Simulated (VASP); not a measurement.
Input of a VASP 6.6.1 run:

Contents of INCAR:

```
SYSTEM = BP
ALGO = Normal
EDIFF = 1E-6
ENCUT = 500
GGA = PE
GGA_COMPAT = .FALSE.
ISIF = 2
ISMEAR = 0
LASPH = .TRUE.
LCHARG = .TRUE.
LELF = .TRUE.
LREAL = .FALSE.
LVHAR = .TRUE.
LWAVE = .FALSE.
NBANDS = 11
NELM = 120
PREC = Accurate
SIGMA = 0.01
```

File KPOINTS:

```
k-points
0
G
  5 5 5
  0 0 0
```

Contents of POSCAR:

```
BP
1.0
    0.0000000000      2.2690000000      2.2690000000
    2.2690000000      0.0000000000      2.2690000000
    2.2690000000      2.2690000000      0.0000000000
B P
1 1
Direct
    0.0082430435      0.0211040767     -0.0316873944
    0.2471231504      0.2426345703      0.2610590997
```

Potentials or basis: VASP PAW PBE potentials, release 64 (B, P).

Run with:

```sh
$ cat potpaw_PBE.64/B/POTCAR potpaw_PBE.64/P/POTCAR > POTCAR
$ mpirun -np 1 vasp_std > vasp.out
```

Task: Predict the largest force.

Result: 2.631 eV/Å.

Task: Predict the band gap on the k mesh.

Result: 0.35 eV, indirect (least direct gap 2.06 eV).

Stress tensor (GPa, compression positive):
```
 3.12  4.95 -4.19
 4.95  2.64 -2.97
-4.19 -2.97  2.31
```

Caveat: the k points lie up to 0.48 Å⁻¹ apart; forces of over 1 eV/Å act on the atoms, so gaps and moduli don't describe the material at rest. A k mesh can miss the band edges.

Time and hardware: the PBE single point behind this (2 atoms in its input) needed 10 s of wall time on one MPI rank of Intel Xeon 6975P-C (Granite Rapids). The host was shared with other jobs.
